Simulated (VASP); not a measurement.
The system is MgSe.

```
Mg Se
1.0
     0.00000    2.97354    2.97354
     2.97354    0.00000    2.97354
     2.97354    2.97354    0.00000
Mg Se
1 1
Direct
  0.00000 0.00000 0.00000
  0.25000 0.25000 0.25000
```

Base run:

* Program: VASP 6.6.1
* Functional: r2SCAN
* Potentials or basis: VASP PAW PBE potentials, release 64 (Mg, Se)
* Cutoff: 660 eV
* k mesh: 8 × 8 × 8
* Occupations: gaussian, width 0.01 eV
* Spin: no spin polarisation

Its results: band gap on the k mesh 3.32 eV, direct; pressure -0.2 GPa.

**Question.** The run is repeated on the same cell with these changes: functional from r2SCAN to PBE; cutoff from 660 eV to 600 eV; k mesh from 8 × 8 × 8 to 4 × 4 × 4. What comes out?

**Answer.** Band gap on the k mesh 2.63 eV, direct; pressure 1.2 GPa.

Several settings changed at once, so the effect can't be laid on one alone.

Caveats: some runs use coarse meshes; the PAW data sets were made with another functional, which shifts forces and pressure a little (some runs).

Wall time of the runs with 2 atoms in the input: PBE single point, 8 s; r2SCAN single point, 68 s. They ran on one MPI rank of Intel Xeon Platinum 8375C (Ice Lake). The times give a sense of scale, and aren't a controlled comparison. The hosts were shared with other jobs, which can slow a run.
